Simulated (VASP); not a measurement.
# Sc3As (Im-3m) in VASP: a series of runs, part 2 of 2

VASP 6.6.1. The steps go on from the part before.

**5. Single point, PBE**

This run uses another cell than the first one, of 23.57 Å³/atom.

INCAR reads:

```
SYSTEM = Sc3As
PREC     = Accurate       ! precision mode
ENCUT    = 520            ! plane-wave cutoff, eV
EDIFF    = 1E-6           ! SCF threshold, eV
ISMEAR   = 0              ! smearing method
SIGMA    = 0.1            ! smearing width, eV
LREAL    = .False.        ! projectors in reciprocal space
LASPH    = .True.         ! aspherical terms in the spheres
NELM     = 60             ! most SCF steps
ALGO     = Fast           ! electronic algorithm
ISIF     = 2              ! what is computed and relaxed
LWAVE    = .False.        ! write WAVECAR
LCHARG   = .False.        ! write CHGCAR
GGA      = PE             ! functional
NBANDS   = 27             ! bands
```

KPOINTS reads:

```
Automatic mesh
0
Gamma
  12 12 12
  0 0 0
```

POSCAR reads:

```
Sc3As
1.0
   -2.8672035062      2.8672035062      2.8672035062
    2.8672035062     -2.8672035062      2.8672035062
    2.8672035062      2.8672035062     -2.8672035062
Sc As
3 1
Direct
    0.0000000000      0.5000000000      0.5000000000
    0.5000000000      0.0000000000      0.5000000000
    0.5000000000      0.5000000000      0.0000000000
    0.0000000000      0.0000000000      0.0000000000
```

Potentials or basis: VASP PAW PBE potentials, release 64 (Sc_sv, As).

Command:

```bash
$ cat potpaw_PBE.64/Sc_sv/POTCAR potpaw_PBE.64/As/POTCAR > POTCAR
$ mpirun -np 1 vasp_std > vasp.out
```

OUTCAR:

```text
SYSTEM = Sc3As
   PREC = Accurate
   ENCUT = 520
   EDIFF = 1E-6
   ISMEAR = 0
   LREAL = .False.
   LASPH = .True.
   NELM = 60
   ISIF = 2
   GGA = PE

 ion  position               nearest neighbor table
   1  0.000  0.500  0.500-   2 2.87   3 2.87   4 2.87   4 2.87   3 2.87   2 2.87
   2  0.500  0.000  0.500-   1 2.87   3 2.87   4 2.87   3 2.87   4 2.87   1 2.87
   3  0.500  0.500  0.000-   1 2.87   2 2.87   4 2.87   2 2.87   1 2.87   4 2.87
   4  0.000  0.000  0.000-   1 2.87   2 2.87   3 2.87   1 2.87   2 2.87   3 2.87

  LATTYP: Found a body centered cubic cell.
 ALAT       =     5.7344070124

  Lattice vectors:

 A1 = (  -2.8672035062,   2.8672035062,   2.8672035062)
 A2 = (   2.8672035062,  -2.8672035062,   2.8672035062)
 A3 = (   2.8672035062,   2.8672035062,  -2.8672035062)

Analysis of symmetry for initial positions (statically):
=====================================================================
 Subroutine PRICEL returns:
 Original cell was already a primitive cell.

 Routine SETGRP: Setting up the symmetry group for a
 body centered cubic supercell.

[... 171 lines left out ...]

 E-fermi :   4.1619     XC(G=0):  -9.8843

 val. band max:        4.1618172896   @ k =   0.4167   0.0833   0.0833
 cond. band min:       4.1648720054   @ k =   0.3333   0.2500   0.0833
 fundamental gap:      0.0030547158
 Fermi energy:         4.1618854255

 k-point     1 :       0.0000    0.0000    0.0000
  band No.  band energies     occupation
      1     -45.3151      2.00000
      2     -45.1773      2.00000
      3     -45.1773      2.00000
      4     -24.2817      2.00000
      5     -24.2817      2.00000
      6     -24.2817      2.00000
[... 709 lines left out ...]
     26       6.1181      0.00000
     27       6.5379      0.00000

 [... further k-points ...]

------------------------ aborting loop because EDIFF is reached ----------------------------------------

  FORCE on cell =-STRESS in cart. coord.  units (eV):
  Direction    XX          YY          ZZ          XY          YZ          ZX
  --------------------------------------------------------------------------------------
  -------------------------------------------------------------------------------------
  Total        0.0818267      0.0818267      0.0818267      0.0000000      0.0000000      0.0000000
  in kB        1.3904967      1.3904967      1.3904967      0.0000000      0.0000000      0.0000000
  external PRESSURE =       1.3904967 kB  Pullay stress =       0.0000000 kB

 VOLUME and BASIS-vectors are now :
 -----------------------------------------------------------------------------
  energy-cutoff  :      520.00
  volume of cell :       94.28
      direct lattice vectors                 reciprocal lattice vectors
    -2.867203506  2.867203506  2.867203506     0.000000000  0.174385947  0.174385947
     2.867203506 -2.867203506  2.867203506     0.174385947  0.000000000  0.174385947
     2.867203506  2.867203506 -2.867203506     0.174385947  0.174385947  0.000000000

 POSITION                                       TOTAL-FORCE (eV/Angst)
 -----------------------------------------------------------------------------------
      2.86720      0.00000      0.00000         0.000000      0.000000     -0.000000
      0.00000      2.86720      0.00000         0.000000     -0.000000      0.000000
      0.00000      0.00000      2.86720         0.000000      0.000000     -0.000000
      0.00000      0.00000      0.00000        -0.000000      0.000000      0.000000
 -----------------------------------------------------------------------------------
    total drift:                               -0.000000     -0.000000      0.000000

  FREE ENERGIE OF THE ION-ELECTRON SYSTEM (eV)
  ---------------------------------------------------
  free  energy   TOTEN  =       -22.8418858260 eV

  energy  without entropy=      -22.8143655547  energy(sigma->0) =      -22.82812569
```

stdout:

```text
POSCAR found type information on POSCAR ScAs
 POSCAR found :  2 types and       4 ions
 scaLAPACK will be used
 LDA part: xc-table for (Slater+PW92), standard interpolation
 POSCAR, INCAR and KPOINTS ok, starting setup
 FFT: planning ... GRIDC
 FFT: planning ... GRID_SOFT
 FFT: planning ... GRID
 WAVECAR not read
 entering main loop
```

Wall time 3.1 min (1 thread of Intel Xeon Platinum 8488C (Sapphire Rapids), shared host); peak memory 0.35 GiB.

What came out:

* Free energy: -22.8419 eV
* Pressure: 0.1 GPa
* Band gap on the k mesh: zero (bands 19 and 20 overlap by 1.59 eV)

Levels at points of the mesh, in eV from the Fermi level:
| k point | band 16 | band 17 | band 18 | band 19 | band 20 | band 21 | band 22 | band 23 |
| --- | --- | --- | --- | --- | --- | --- | --- | --- |
| (0.00, 0.00, 0.00) | -1.45 | -1.45 | -1.35 | -1.35 | -1.35 | -0.34 | -0.34 | 2.34 |
| (0.50, 0.00, 0.00) | -2.56 | -0.53 | -0.50 | -0.11 | 0.77 | 0.77 | 1.08 | 1.26 |
| (0.50, 0.50, 0.50) | -2.87 | -1.36 | -1.36 | -0.02 | -0.01 | -0.01 | -0.01 | 2.09 |

**6. Relaxation of cell and atoms, PBE**

This run uses another cell than the first one, of 23.57 Å³/atom.

INCAR reads:

```
SYSTEM = Sc3As
ALGO     = Fast           ! electronic algorithm
EDIFF    = 1E-7           ! SCF threshold, eV
EDIFFG   = -0.01          ! ionic threshold
ENCUT    = 600            ! plane-wave cutoff, eV
GGA      = PE             ! functional
IBRION   = 2              ! ionic algorithm
ISIF     = 3              ! what is computed and relaxed
ISMEAR   = 0              ! smearing method
LASPH    = .True.         ! aspherical terms in the spheres
LCHARG   = .False.        ! write CHGCAR
LREAL    = .False.        ! projectors in reciprocal space
LWAVE    = .False.        ! write WAVECAR
NELM     = 100            ! most SCF steps
NSW      = 100            ! ionic steps
PREC     = Accurate       ! precision mode
SIGMA    = 0.1            ! smearing width, eV
```

KPOINTS reads:

```
k-points
0
Gamma
  12 12 12
  0 0 0
```

POSCAR is that of step 5.

Potentials or basis: VASP PAW PBE potentials, release 64 (Sc_sv, As).

Command:

```bash
$ cat potpaw_PBE.64/Sc_sv/POTCAR potpaw_PBE.64/As/POTCAR > POTCAR
$ mpirun -np 1 vasp_std > vasp.out
```

OUTCAR:

```text
SYSTEM = Sc3As
   EDIFF = 1E-7
   EDIFFG = -0.01
   ENCUT = 600
   GGA = PE
   IBRION = 2
   ISIF = 3
   ISMEAR = 0
   LASPH = .True.
   LREAL = .False.
   NELM = 100
   NSW = 100
   PREC = Accurate

 ion  position               nearest neighbor table
   1  0.000  0.500  0.500-   2 2.87   3 2.87   4 2.87   4 2.87   3 2.87   2 2.87
   2  0.500  0.000  0.500-   1 2.87   3 2.87   4 2.87   3 2.87   4 2.87   1 2.87
   3  0.500  0.500  0.000-   1 2.87   2 2.87   4 2.87   2 2.87   1 2.87   4 2.87
   4  0.000  0.000  0.000-   1 2.87   2 2.87   3 2.87   1 2.87   2 2.87   3 2.87
[... 876 lines left out ...]
  -------------------------------------------------------------------------------------
  Total       -0.0035644     -0.0035644     -0.0035644      0.0000000      0.0000000     -0.0000000
  in kB       -0.0603413     -0.0603413     -0.0603413      0.0000000      0.0000000     -0.0000000
  external PRESSURE =      -0.0603413 kB  Pullay stress =       0.0000000 kB

 VOLUME and BASIS-vectors are now :
 -----------------------------------------------------------------------------
  energy-cutoff  :      600.00
  volume of cell :       94.64
      direct lattice vectors                 reciprocal lattice vectors
    -2.870822152  2.870822152  2.870822152     0.000000000  0.174166136  0.174166136
     2.870822152 -2.870822152  2.870822152     0.174166136  0.000000000  0.174166136
     2.870822152  2.870822152 -2.870822152     0.174166136  0.174166136  0.000000000

 POSITION                                       TOTAL-FORCE (eV/Angst)
 -----------------------------------------------------------------------------------
      2.87082      0.00000      0.00000        -0.000000      0.000000     -0.000000
      2.87082      0.00000      2.87082         0.000000     -0.000000      0.000000
      2.87082      2.87082      0.00000        -0.000000     -0.000000      0.000000
      0.00000      0.00000      5.74164         0.000000      0.000000     -0.000000
 -----------------------------------------------------------------------------------
    total drift:                                0.000000     -0.000000      0.000000

  FREE ENERGIE OF THE ION-ELECTRON SYSTEM (eV)
  ---------------------------------------------------
  free  energy   TOTEN  =       -22.8425813017 eV

  energy  without entropy=      -22.8149193630  energy(sigma->0) =      -22.82875033

 reached required accuracy - stopping structural energy minimisation
```

Wall time 7.8 min (1 thread of Intel Xeon Platinum 8488C (Sapphire Rapids), shared host); peak memory 0.37 GiB.

What came out:

| Item | Value |
| --- | --- |
| Free energy | -22.8426 eV |
| Relaxed volume | 23.66 Å³/atom |
| Relaxed cell | a = 4.972 Å, b = 4.972 Å, c = 4.972 Å, α = 109.47°, β = 109.47°, γ = 109.47° |
| Space group after relaxing (to 0.1 Å) | Im-3m (No. 229) |
| Energy gained by relaxing | 0.0 meV/atom |
| Ionic steps | 2 |
| Pressure after relaxing | 0.0 GPa |
| Band gap on the k mesh | zero (bands 19 and 20 overlap by 1.58 eV) |

Step by step:
| step | energy change (eV) | largest force (eV/Å) | pressure (GPa) | volume (Å³) |
| --- | --- | --- | --- | --- |
| 1 | 0.0000 | 0.0000 | 0.18 | 94.28 |
| 2 | -0.0002 | 0.0000 | -0.01 | 94.64 |

Final structure:
```
CELL_PARAMETERS angstrom
-2.87082 2.87082 2.87082
2.87082 -2.87082 2.87082
2.87082 2.87082 -2.87082
ATOMIC_POSITIONS crystal
Sc 0.00000 0.50000 0.50000
Sc 0.50000 0.00000 0.50000
Sc 0.50000 0.50000 0.00000
As 0.00000 0.00000 0.00000
```

**7. Summary**

| task | cell | k mesh | cutoff (eV) | gap on the mesh (eV) | pressure (GPa) | relaxed volume (Å³/atom) |
| --- | --- | --- | --- | --- | --- | --- |
| single point | a = 4.714 Å, angles 109.5°, 4 atoms | 4 × 4 × 4 | 520 | none | 10.3 | - |
| single point | a = 4.966 Å, angles 109.5°, 4 atoms | 4 × 4 × 4 | 520 | none | 0.3 | - |
| relaxation of cell and atoms | relaxed from a = 4.714 Å, angles 109.5°, 4 atoms | 4 × 4 × 4 | 600 | none | 0.0 | 23.69 |
| single point | a = 4.966 Å, angles 109.5°, 4 atoms | 12 × 12 × 12 | 520 | none | 0.1 | - |
| relaxation of cell and atoms | relaxed from a = 4.966 Å, angles 109.5°, 4 atoms | 12 × 12 × 12 | 600 | none | 0.0 | 23.66 |

Alike in all rows: level PBE; potentials or basis VASP PAW PBE potentials, release 64 (Sc_sv, As); no spin polarisation; smearing gaussian 0.1 eV.

Caveats: some runs use coarse meshes; the volume moved by over 15 % at a fixed basis, so the end points are rough (at least some runs).

Total energies depend on the potentials used, so only differences within one code and one set of settings carry meaning.

The gap in the log of VASP goes by the Fermi energy; the results here count the filled bands.